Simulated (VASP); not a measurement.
# Ta (P6_3/mmc) in VASP: further runs

Ta is run at these levels: PBEsol; tasks: single point, relaxation of cell and atoms.

All numbers are computed with VASP 6.6.1; they aren't measurements. Logs are shortened: lines on timing, memory, paths and dates and some standing lists are left out, and cuts for length are marked.

## (1) The cell of the first run

The structure is hexagonal, space group P6_3/mmc (No. 194). Conventional cell: a = 2.916 Å, b = 2.916 Å, c = 9.841 Å, α = 90.00°, β = 90.00°, γ = 120.00°. Ta (site symmetry -3m) has 12 Ta at 2.92 to 2.98 Å within 3.8 Å. Within 3.8 Å of Ta (site symmetry -6m2) lie 12 Ta at 2.92 to 2.98 Å.

This isn't the form of Ta at room conditions, which is bcc.

## (2) Single point, PBEsol

File INCAR:

```
SYSTEM = Ta
PREC     = Accurate       ! precision mode
ENCUT    = 500            ! plane-wave cutoff, eV
EDIFF    = 1E-6           ! SCF threshold, eV
ISMEAR   = 0              ! smearing method
SIGMA    = 0.1            ! smearing width, eV
LREAL    = .FALSE.        ! projectors in reciprocal space
LASPH    = .TRUE.         ! aspherical terms in the spheres
NELM     = 120            ! most SCF steps
ALGO     = Normal         ! electronic algorithm
ISIF     = 2              ! what is computed and relaxed
LWAVE    = .FALSE.        ! write WAVECAR
LCHARG   = .FALSE.        ! write CHGCAR
GGA      = PS             ! functional
NBANDS   = 30             ! bands
GGA_COMPAT= .FALSE.
```

File KPOINTS:

```
regular mesh
0
G
  6 6 2
  0 0 0
```

File POSCAR:

```
Ta
1.0
    2.9164637978      0.0000000000      0.0000000000
   -1.4582318989      2.5257317381      0.0000000000
    0.0000000000      0.0000000000      9.8410845516
Ta
4
Direct
    0.0000000000      0.0000000000      0.0000000000
    0.0000000000      0.0000000000      0.5000000000
    0.3333333333      0.6666666667      0.7500000000
    0.6666666667      0.3333333333      0.2500000000
```

Potentials or basis: VASP PAW PBE potentials, release 64 (Ta_pv).

The run is started by

```bash
$ cat potpaw_PBE.64/Ta_pv/POTCAR > POTCAR
$ mpirun -np 1 vasp_std > vasp.out
```

OUTCAR:

```text
SYSTEM = Ta
   PREC = Accurate
   ENCUT = 500
   EDIFF = 1E-6
   ISMEAR = 0
   LREAL = .FALSE.
   LASPH = .TRUE.
   NELM = 120
   ISIF = 2
   GGA = PS

 ion  position               nearest neighbor table
   1  0.000  0.000  0.000-   3 2.98   4 2.98   3 2.98   4 2.98   4 2.98   3 2.98
   2  0.000  0.000  0.500-   3 2.98   4 2.98   3 2.98   4 2.98   4 2.98   3 2.98
   3  0.333  0.667  0.750-   1 2.98   2 2.98   1 2.98   2 2.98   1 2.98   2 2.98
   4  0.667  0.333  0.250-   1 2.98   2 2.98   1 2.98   2 2.98   1 2.98   2 2.98

  LATTYP: Found a hexagonal cell.
 ALAT       =     2.9164637978
 C/A-ratio  =     3.3743208330

  Lattice vectors:

 A1 = (   2.9164637978,   0.0000000000,   0.0000000000)
 A2 = (  -1.4582318989,   2.5257317381,   0.0000000000)
 A3 = (   0.0000000000,   0.0000000000,   9.8410845516)

Analysis of symmetry for initial positions (statically):
=====================================================================
 Subroutine PRICEL returns:
 Original cell was already a primitive cell.

 Routine SETGRP: Setting up the symmetry group for a
 hexagonal supercell.

 Subroutine GETGRP returns: Found 24 space group operations
 (whereof 12 operations were pure point group operations)
 out of a pool of 24 trial point group operations.

The static configuration has the point symmetry D_3d.
 The point group associated with its full space group is D_6h.

Analysis of symmetry for dynamics (positions and initial velocities):
=====================================================================
 Subroutine PRICEL returns:
 Original cell was already a primitive cell.

 Routine SETGRP: Setting up the symmetry group for a
 hexagonal supercell.

 Subroutine GETGRP returns: Found 24 space group operations
 (whereof 12 operations were pure point group operations)
 out of a pool of 24 trial point group operations.

The dynamic configuration has the point symmetry D_3d.
 The point group associated with its full space group is D_6h.

 Subroutine INISYM returns: Found 24 space group operations
 (whereof 12 operations are pure point group operations),
 and found     1 'primitive' translations

----------------------------------------------------------------------------------------

                                     Primitive cell

  volume of cell :      72.4914

  direct lattice vectors                    reciprocal lattice vectors
     2.916463798  0.000000000  0.000000000     0.342880992  0.197962433  0.000000000
    -1.458231899  2.525731738  0.000000000     0.000000000  0.395924866  0.000000000
     0.000000000  0.000000000  9.841084552     0.000000000  0.000000000  0.101614816

  length of vectors
     2.916463798  2.916463798  9.841084552     0.395924866  0.395924866  0.101614816

  position of ions in fractional coordinates (direct lattice)
     0.000000000  0.000000000  0.000000000
     0.000000000  0.000000000  0.500000000
     0.333333333  0.666666667  0.750000000
     0.666666667  0.333333333  0.250000000

  ion indices of the primitive-cell ions
   primitive index   ion index
                 1           1
                 2           2
                 3           3
                 4           4

----------------------------------------------------------------------------------------

 KPOINTS: regular mesh

Automatic generation of k-mesh.
 Grid dimensions read from file:
 generate k-points for:    6    6    2

 Generating k-lattice:

  Cartesian coordinates                     Fractional coordinates (reciprocal lattice)
     0.057146832  0.032993739  0.000000000     0.166666667  0.000000000  0.000000000
     0.000000000  0.065987478  0.000000000     0.000000000  0.166666667  0.000000000
     0.000000000  0.000000000  0.050807408     0.000000000  0.000000000  0.500000000

  Length of vectors
     0.065987478  0.065987478  0.050807408

  Shift w.r.t. Gamma in fractional coordinates (k-lattice)
     0.000000000  0.000000000  0.000000000

 Subroutine IBZKPT returns following result:
 ===========================================

 Found     14 irreducible k-points:

 Following reciprocal coordinates:
            Coordinates               Weight
  0.000000  0.000000  0.000000      1.000000
  0.166667 -0.000000  0.000000      6.000000
  0.333333  0.000000  0.000000      6.000000
  0.500000  0.000000  0.000000      3.000000
  0.166667  0.166667  0.000000      6.000000
  0.333333  0.166667  0.000000     12.000000
  0.333333  0.333333  0.000000      2.000000
  0.000000  0.000000  0.500000      1.000000
  0.166667 -0.000000  0.500000      6.000000
  0.333333  0.000000  0.500000      6.000000
  0.500000  0.000000  0.500000      3.000000
  0.166667  0.166667  0.500000      6.000000
  0.333333  0.166667  0.500000     12.000000
  0.333333  0.333333  0.500000      2.000000
   k-points           NKPTS =     14   k-points in BZ     NKDIM =     14   number of bands    NBANDS=     30
   number of dos      NEDOS =    301   number of ions     NIONS =      4
   total plane-waves  NPLWV =  41472
   dimension x,y,z NGX =    24 NGY =   24 NGZ =   72
   dimension x,y,z NGXF=    48 NGYF=   48 NGZF=  144
   ions per type =               4
   NGX,Y,Z   is equivalent  to a cutoff of  13.68, 13.68, 12.16 a.u.
   NGXF,Y,Z  is equivalent  to a cutoff of  27.36, 27.36, 24.33 a.u.
 SYSTEM =  Ta
   PREC   = accura    normal or accurate (medium, high low for compatibility)
   ISTART =      0    job   : 0-new  1-cont  2-samecut
   ICHARG =      2    charge: 1-file 2-atom 10-const
   ISPIN  =      1    spin polarized calculation?
   LNONCOLLINEAR =      F non collinear calculations
   LSORBIT =      F    spin-orbit coupling
   LASPH  =      T    aspherical Exc in radial PAW
   ENCUT  =  500.0 eV  36.75 Ry    6.06 a.u.   5.32  5.32 17.94*2*pi/ulx,y,z
   NELM   =    120;   NELMIN=  2; NELMDL= -5     # of ELM steps
   EDIFF  = 0.1E-05   stopping-criterion for ELM
   LREAL  =      F    real-space projection
   EDIFFG = 0.1E-04   stopping-criterion for IOM
   NSW    =      0    number of steps for IOM
   IBRION =     -1    ionic relax: 0-MD 1-quasi-New 2-CG
   NFREE  =      0    steps in history (QN), initial steepest desc. (CG)
   ISIF   =      2    stress and relaxation
   ISYM   =      2    0-nonsym 1-usesym 2-fastsym
   POTIM  = 0.5000    time-step for ionic-motion
   TEBEG  =    0.0;   TEEND  =   0.0 temperature during run
   PSTRESS=    0.0 pullay stress
   NELECT =      44.0000    total number of electrons
   NUPDOWN=      -1.0000    fix difference up-down
   EMIN   =  10.00;   EMAX   =-10.00  energy-range for DOS
   EFERMI =   0.00;   METHOD = LEGACY
   ISMEAR =     0;   SIGMA  =   0.10  broadening in eV -4-tet -1-fermi 0-gaus
   EFERMI_NEDOS =   21; number of points for ismear=-14 and -15
   IALGO  =     38    algorithm
   IMIX   =      4    mixing-type and parameters
     AMIX     =   0.40;   BMIX     =  1.00
     AMIX_MAG =   1.60;   BMIX_MAG =  1.00
  volume/ion in A,a.u.               =      18.12       122.30
  Fermi-wavevector in a.u.,A,eV,Ry     =   1.386107  2.619363 26.140778  1.921293
  Thomas-Fermi vector in A             =   2.510454
   LORBIT       =      0    0 simple, 1 ext, 2 COOP (PROOUT), +10 PAW based schemes
   GGA     = PS    functional components
   LHFCALC =     F    Hartree Fock is set to
   AEXX    =    0.0000 exact exchange contribution
   IVDW    =     0    specifies the selected vdW correction
   LEPSILON=     F    determine dielectric tensor
   LRPA    =     F    only Hartree local field effects (RPA)
 non-spin polarized calculation
 Gauss-broadening in eV      SIGMA  =   0.10
  energy-cutoff  :      500.00
  volume of cell :       72.49
 maximum number of plane-waves:      1884
 NGX is ok and might be reduce to    24

 number of electron      44.0000016 magnetization

 Free energy of the ion-electron system (eV)
  ---------------------------------------------------
  ext. energy  EPLUGINS =         0.00000000
  ---------------------------------------------------
  free energy    TOTEN  =       -49.04464124 eV

  energy without entropy =      -49.01421726  energy(sigma->0) =      -49.02942925

 E-fermi :   5.7337     XC(G=0): -12.6948

 val. band max:        5.7067881385   @ k =   0.1667  -0.0000   0.5000
 cond. band min:       5.8031779275   @ k =   0.3333   0.1667   0.5000
 fundamental gap:      0.0963897890
 Fermi energy:         5.7336739028

 k-point     1 :       0.0000    0.0000    0.0000
  band No.  band energies     occupation
      1     -28.8708      2.00000
      2     -28.3950      2.00000
      3     -28.3180      2.00000
      4     -27.9046      2.00000
      5     -27.9046      2.00000
      6     -27.8790      2.00000
[... 22 lines left out ...]
     29       8.6334      0.00000
     30       8.6334      0.00000

 k-point     2 :       0.1667   -0.0000    0.0000
  band No.  band energies     occupation
      1     -28.7751      2.00000
      2     -28.4110      2.00000
      3     -28.3704      2.00000
      4     -28.1551      2.00000
      5     -28.0409      2.00000
      6     -27.9908      2.00000
[... 22 lines left out ...]
     29       7.5831      0.00000
     30       7.7974      0.00000

 k-point     3 :       0.3333    0.0000    0.0000
  band No.  band energies     occupation
      1     -28.7398      2.00000
      2     -28.6927      2.00000
      3     -28.5801      2.00000
      4     -28.5209      2.00000
      5     -28.4855      2.00000
      6     -28.1095      2.00000
[... 22 lines left out ...]
     29       9.9046      0.00000
     30      10.1072      0.00000

 k-point     4 :       0.5000    0.0000    0.0000
  band No.  band energies     occupation
      1     -28.9462      2.00000
      2     -28.9177      2.00000
      3     -28.7734      2.00000
      4     -28.7200      2.00000
      5     -28.3296      2.00000
      6     -28.1707      2.00000
[... 286 lines left out ...]
     29       9.0830      0.00000
     30       9.0830      0.00000

 k-point    13 :       0.3333    0.1667    0.5000
  band No.  band energies     occupation
      1     -28.7957      2.00000
      2     -28.7957      2.00000
      3     -28.6719      2.00000
      4     -28.6719      2.00000
      5     -28.3257      2.00000
      6     -28.3257      2.00000
[... 22 lines left out ...]
     29      10.1903      0.00000
     30      10.1903      0.00000

 k-point    14 :       0.3333    0.3333    0.5000
  band No.  band energies     occupation
      1     -28.6816      2.00000
      2     -28.6816      2.00000
      3     -28.5621      2.00000
      4     -28.5621      2.00000
      5     -28.5582      2.00000
      6     -28.5582      2.00000
[... 22 lines left out ...]
     29      10.7547      0.00000
     30      10.7557      0.00000

------------------------ aborting loop because EDIFF is reached ----------------------------------------

  FORCE on cell =-STRESS in cart. coord.  units (eV):
  Direction    XX          YY          ZZ          XY          YZ          ZX
  --------------------------------------------------------------------------------------
  -------------------------------------------------------------------------------------
  Total       -0.0140565     -0.0140565      0.1102495      0.0000000      0.0000000     -0.0000000
  in kB       -0.3106720     -0.3106720      2.4366907      0.0000000      0.0000000     -0.0000000
  external PRESSURE =       0.6051155 kB  Pullay stress =       0.0000000 kB

 VOLUME and BASIS-vectors are now :
 -----------------------------------------------------------------------------
  energy-cutoff  :      500.00
  volume of cell :       72.49
      direct lattice vectors                 reciprocal lattice vectors
     2.916463798  0.000000000  0.000000000     0.342880992  0.197962433  0.000000000
    -1.458231899  2.525731738  0.000000000     0.000000000  0.395924866  0.000000000
     0.000000000  0.000000000  9.841084552     0.000000000  0.000000000  0.101614816

 POSITION                                       TOTAL-FORCE (eV/Angst)
 -----------------------------------------------------------------------------------
      0.00000      0.00000      0.00000        -0.000000      0.000000      0.000000
      0.00000      0.00000      4.92054        -0.000000      0.000000      0.000000
     -0.00000      1.68382      7.38081         0.000000     -0.000000     -0.000000
      1.45823      0.84191      2.46027        -0.000000      0.000000      0.000000
 -----------------------------------------------------------------------------------
    total drift:                                0.000000     -0.000000     -0.000000

  FREE ENERGIE OF THE ION-ELECTRON SYSTEM (eV)
  ---------------------------------------------------
  free  energy   TOTEN  =       -49.0446412403 eV

  energy  without entropy=      -49.0142172560  energy(sigma->0) =      -49.02942925
```

It took 51 s on 1 thread of Intel Xeon 8481C, shared host; peak memory 0.19 GiB.

What came out:

```
Free energy            : -49.0446 eV
Pressure               : 0.1 GPa
Band gap on the k mesh : zero (bands 22 and 23 overlap by 0.98 eV)
```

Stress tensor (GPa, compression positive):
```
-0.03  0.00  0.00
 0.00 -0.03  0.00
 0.00  0.00  0.24
```

Caveat: the k points lie up to 0.41 Å⁻¹ apart, too coarse for converged energies and pressures of a metal; the PAW data sets were made with another functional, which shifts forces and pressure a little; spin-orbit coupling is left out, which moves the levels of the heavy elements.

## (3) Relaxation of cell and atoms, PBEsol

This run uses another cell than the first one, of 19.78 Å³/atom.

File INCAR:

```
PREC     = Accurate       # precision mode
ENCUT    = 500            # plane-wave cutoff, eV
EDIFF    = 1E-7           # SCF threshold, eV
ISMEAR   = 0              # smearing method
SIGMA    = 0.1            # smearing width, eV
LREAL    = False          # projectors in reciprocal space
LASPH    = True           # aspherical terms in the spheres
NELM     = 120            # most SCF steps
ALGO     = Normal         # electronic algorithm
ISIF     = 3              # what is computed and relaxed
LWAVE    = False          # write WAVECAR
LCHARG   = False          # write CHGCAR
GGA      = PS             # functional
IBRION   = 2              # ionic algorithm
NSW      = 90             # ionic steps
EDIFFG   = -0.04          # ionic threshold
GGA_COMPAT= False        
NELMIN   = 4
```

File KPOINTS:

```
regular mesh
0
Gamma
  6 6 2
```

File POSCAR:

```
Ta
1.0
    3.0484495144      0.0000000000      0.0000000000
   -1.5242247572      2.6400347216      0.0000000000
    0.0000000000      0.0000000000      9.8318513652
Ta
4
Direct
    0.0000000000      0.0000000000      0.0000000000
    0.0000000000      0.0000000000      0.5000000000
    0.3333333333      0.6666666667      0.7500000000
    0.6666666667      0.3333333333      0.2500000000
```

Potentials or basis: VASP PAW PBE potentials, release 64 (Ta_pv).

The run is started by

```bash
$ cat potpaw_PBE.64/Ta_pv/POTCAR > POTCAR
$ mpirun -np 1 vasp_std > vasp.out
```

Run time: 3.9 min. Hardware: 1 thread of Intel Xeon 8481C, shared host; peak memory 0.21 GiB.

Results (log left out):

```
Free energy                           : -49.0466 eV
Relaxed volume                        : 18.13 Å³/atom
Relaxed cell                          : a = 2.914 Å, b = 2.914 Å, c = 9.858 Å, α = 90.00°, β = 90.00°, γ = 120.00°
Space group after relaxing (to 0.1 Å) : P6_3/mmc (No. 194)
Energy gained by relaxing             : 91.2 meV/atom
Ionic steps                           : 10
Pressure after relaxing               : 0.0 GPa
Band gap on the k mesh                : zero (bands 22 and 23 overlap by 0.98 eV)
```

Step by step:
```tsv
step	energy change (eV)	largest force (eV/Å)	pressure (GPa)	volume (Å³)
1	0.0000	0.0000	-14.43	79.13
2	1.3782	0.0000	52.27	60.41
3	-0.3276	0.0000	-0.85	73.01
4	-0.3298	0.0000	0.31	72.59
5	-0.3298	0.0000	0.66	72.46
6	-0.3644	0.0000	0.61	72.30
7	-0.3646	0.0000	0.63	72.29
8	-0.3646	0.0000	0.63	72.28
9	-0.3633	0.0000	-1.20	72.94
10	-0.3650	0.0000	0.00	72.51
```

Final structure:
```
Ta
1.0
     2.91432    0.00000    0.00000
    -1.45716    2.52388    0.00000
     0.00000    0.00000    9.85772
Ta
4
Cartesian
  0.0000 0.0000 9.8577
  0.0000 0.0000 4.9289
  0.0000 1.6826 7.3933
  1.4572 0.8413 2.4644
```

Levels at points of the mesh, in eV from the Fermi level:
```csv
k point,band 19,band 20,band 21,band 22,band 23,band 24,band 25,band 26
"(0.00, 0.00, 0.00)",-0.07,0.28,0.28,0.35,0.35,0.43,0.85,0.94
"(0.50, 0.00, 0.00)",-2.22,-1.10,-0.52,0.40,0.58,1.62,2.37,2.46
"(0.00, 0.00, 0.50)",-0.43,-0.43,0.40,0.40,0.40,0.40,0.76,0.76
"(0.50, 0.00, 0.50)",-1.04,-1.04,0.38,0.38,0.92,0.92,1.36,1.36
```

Caveat: the k points lie up to 0.41 Å⁻¹ apart in the final cell, too coarse for converged energies and pressures of a metal; the PAW data sets were made with another functional, which shifts forces and pressure a little; spin-orbit coupling is left out, which moves the levels of the heavy elements.

[end of part 1 of 2]

The gap in the log of VASP goes by the Fermi energy; the results here count the filled bands.